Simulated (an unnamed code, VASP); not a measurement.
## FeS2 in VASP and in the unnamed code

```
CELL_PARAMETERS angstrom
4.36741 0.00000 0.00000
0.00000 5.33314 0.00000
0.00000 0.00000 3.37786
ATOMIC_POSITIONS crystal
Fe 0.50000 0.50000 0.50000
Fe 0.00000 0.00000 0.00000
S 0.29191 0.87450 0.50000
S 0.70809 0.12550 0.50000
S 0.20809 0.37450 0.00000
S 0.79191 0.62550 0.00000
```

Change from the starting cell: strain along c alone, the other axes held, atoms relaxed: +1.0 %.

Alike in both runs: functional PBEsol; k mesh 6 × 6 × 8; occupations gaussian, width 0.02 eV; no spin polarisation.

The unnamed code relaxed the structure, and its values are those at the end. VASP's run is a single point on that final structure, the one shown.

```csv
,VASP,unnamed code
version,VASP 6.6.1,unnamed code
potentials or method,"VASP PAW PBE potentials, release 64 (Fe, S)","scalar-relativistic, plane waves, PAW"
plane-wave cutoff (eV),600,420
valence electrons in the cell,40,56
```

```tsv
	VASP	unnamed code	unnamed code less VASP
gap on the k mesh at the Fermi level (eV)	0.93	0.95	+0.021
least direct gap on the mesh (eV)	1.26	1.27	+0.013
pressure (GPa)	-1.1	-1.7	-0.61
rms of the force components (eV/Å)	0.024	0.001	-0.0229
```

VASP's potentials were made for PBE, not for PBEsol. VASP's potentials hold 40 valence electrons a cell and the unnamed code's 56, so a difference there can come from the potentials and not from the codes. The unnamed code's warnings: stress scf threshold loose.

Cost of the runs:

|  | VASP | unnamed code |
| --- | --- | --- |
| wall time | not given | 38 s |
| run on | 1 core | 1 thread |
| processor | virtual AMD Turin | Arm Neoverse V1 |
| launch command | `mpirun -np 1 vasp_std > vasp.out` | `dft run input.yaml --threads 1 --pin off --max-ram 2560MiB --backend cpu --events-out ev --progress --plain --runs-dir out` |

Each time is that of a single run on a shared host, so it is rough. The unnamed code's time covers its whole relaxation, of 3 steps. The unnamed code was a development build. These times show the scale of the cost.
